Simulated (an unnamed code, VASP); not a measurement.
**CdTeH2 in VASP and in the unnamed code**

INCAR

```
ALGO     = Normal         # electronic algorithm
DIPOL    = 0.5 0.5 0.284
EDIFF    = 1E-6           # SCF threshold, eV
ENCUT    = 400            # plane-wave cutoff, eV
GGA      = PE             # functional
GGA_COMPAT= F            
IDIPOL   = 3            
ISIF     = 2              # what is computed and relaxed
ISMEAR   = 0              # smearing method
IVDW     = 12             # dispersion correction
LASPH    = T              # aspherical terms in the spheres
LCHARG   = F              # write CHGCAR
LDIPOL   = T            
LREAL    = F              # projectors in reciprocal space
LWAVE    = F              # write WAVECAR
NBANDS   = 18             # bands
NELM     = 120            # most SCF steps
NELMDL   = -8           
PREC     = Accurate       # precision mode
SIGMA    = 0.05           # smearing width, eV
```

Contents of KPOINTS:

```
k-points
0
Gamma
  6 6 1
```

File POSCAR:

```
CdTeH2
1.0
    4.6795477151      0.0000000000      0.0000000000
   -2.3397738575      4.0526071995      0.0000000000
    0.0000000000      0.0000000000     18.5299487853
Cd Te H
1 1 2
Direct
    0.3333333333      0.6666666667      0.2444663414
    0.6666666667      0.3333333333      0.2158667596
   -0.0566918995      0.0566918995      0.3378287149
    0.0566918995     -0.0566918995      0.3378287149
```

Input for the unnamed code:

```yaml
crystal:
  lattice:
    - [4.6795477151, 0.0, 0.0]
    - [-2.3397738575, 4.0526071995, 0.0]
    - [0.0, 0.0, 18.5299487853]
  atoms:
    - { symbol: Cd, position: [0.3333333333, 0.6666666667, 0.2444663414] }
    - { symbol: Te, position: [0.6666666667, 0.3333333333, 0.2158667596] }
    - { symbol: H, position: [-0.0566918995, 0.0566918995, 0.3378287149] }
    - { symbol: H, position: [0.0566918995, -0.0566918995, 0.3378287149] }
basis:
  ecutwfc: 420
kpoints:
  mp_grid: { grid: [6, 6, 1] }
hamiltonian:
  xc: pbe
  pseudopotentials: { kind: paw, paw: { folder: soft_1 } }
  dispersion: d3bj
scf:
  occupations: { method: gaussian, width: 0.05 }
output:
  forces: true
  eigenvalues: true
efield:
  axis: 3
  dipole_correction: true
  ramp_width: 0.04
```

Alike in both runs: task single point; functional PBE; dispersion D3(BJ); k mesh 6 × 6 × 1; occupations gaussian, width 0.05 eV; no spin polarisation.

|  | VASP | unnamed code |
| --- | --- | --- |
| version | VASP 6.6.1 | unnamed code |
| potentials or method | VASP PAW PBE potentials, release 64 (Cd, Te, H), cutoff 400 eV | scalar-relativistic, plane waves, PAW |
| valence electrons in the cell | 20 | 38 |

```tsv
	VASP	unnamed code	unnamed code less VASP
gap on the k mesh at the Fermi level (eV)	1.42	1.42	+0.008
least direct gap on the mesh (eV)	1.42	1.42	+0.008
rms of the force components (eV/Å)	1.252	1.269	+0.0167
```

Atom by atom the forces differ by 0.017 eV/Å (rms over components). VASP's potentials hold 20 valence electrons a cell and the unnamed code's 38, so a difference there can come from the potentials and not from the codes.

Neither program's run includes spin-orbit coupling.

Cost of the runs:

- unnamed code: 12 s of wall time on 1 thread of an Intel Xeon Platinum 8259CL (Skylake/Cascade Lake), started by `dft run input.yaml --threads 1 --pin off --max-ram 3072MiB --backend cpu --events-out ev --progress --plain --runs-dir out`.

Each time is that of a single run on a host shared with other jobs, which can slow it. A run may also have computed things that aren't shown. The unnamed code was a development build. These times show the scale of the cost.
